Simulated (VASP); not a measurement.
A run of VASP 6.6.1 is set up as follows.

The input POSCAR:

```
BaTiO3
1.0
    3.9998000000      0.0000000000      0.0000000000
    0.0000000000      3.9998000000      0.0000000000
    0.0000000000      0.0000000000      8.0360000000
Ba Ti O
2 2 6
Direct
    0.9993338700      0.0014896700      0.0020579800
    0.0006661300      0.9985103300      0.4979420200
    0.4893534700      0.4978615600      0.2399223900
    0.5106465300      0.5021384400      0.7420776100
    0.5027900500      0.5020959900      0.0107726400
    0.4972099500      0.4979040100      0.5052273600
    0.5056745700      0.0016777200      0.2580984100
    0.4943254300      0.9983222800      0.7569015900
    0.0077650300      0.4997120000      0.2626403600
    0.9922349700      0.5002880000      0.7523596400
```

The input INCAR.step1:

```
SYSTEM = BaTiO3
PREC = Accurate
ENCUT = 660
ISMEAR = -1
SIGMA = 0.05
LREAL = .FALSE.
LASPH = .TRUE.
NELM = 200
LMAXMIX = 4
LDAU = .TRUE.
LDAUTYPE = 2
LDAUL = -1 2 -1
LDAUU = 0 1 0
LDAUJ = 0 0 0
NBANDS = 51
GGA = PE
ALGO = Normal
EDIFF = 1E-5
LWAVE = .TRUE.
LCHARG = .FALSE.
GGA_COMPAT = .FALSE.
KPAR = 4
```

File INCAR.step2:

```
SYSTEM = BaTiO3
PREC = Accurate
ENCUT = 660
EDIFF = 1E-6
ISMEAR = -1
SIGMA = 0.05
LREAL = .FALSE.
LASPH = .TRUE.
NELM = 200
ALGO = Normal
ISIF = 2
LWAVE = .FALSE.
LCHARG = .FALSE.
LMAXMIX = 4
LDAU = .TRUE.
LDAUTYPE = 2
LDAUL = -1 2 -1
LDAUU = 0 1 0
LDAUJ = 0 0 0
LDAUPRINT = 1
METAGGA = R2SCAN
LMIXTAU = .TRUE.
NBANDS = 51
ISTART = 1
GGA_COMPAT = .FALSE.
KPAR = 4
```

Contents of KPOINTS:

```
regular mesh
0
G
  7 7 4
  0 0 0
```

Potentials or basis: VASP PAW PBE potentials, release 64 (Ba_sv, Ti_sv, O).

Launch:

```sh
$ cat potpaw_PBE.64/Ba_sv/POTCAR potpaw_PBE.64/Ti_sv/POTCAR potpaw_PBE.64/O/POTCAR > POTCAR
$ cp INCAR.step1 INCAR
$ mpirun -np 4 vasp_std > vasp.out
$ cp INCAR.step2 INCAR
$ mpirun -np 4 vasp_std > vasp.out
```

(1) Estimate the pressure.

(2) Predict the band gap on the k mesh.

(3) What does it give for the largest force?

## Answers

(1) 2.5 GPa.

(2) 2.51 eV.

(3) 1.313 eV/Å.

Caveat: the PAW data sets were made with another functional, which shifts forces and pressure a little; spin-orbit coupling is left out, which moves the levels of the heavy elements.

The r2SCAN+U single point behind this (10 atoms in its input) needed 23 min of wall time on 4 MPI ranks of virtual AMD Turin. The host was shared, so the time is rough.
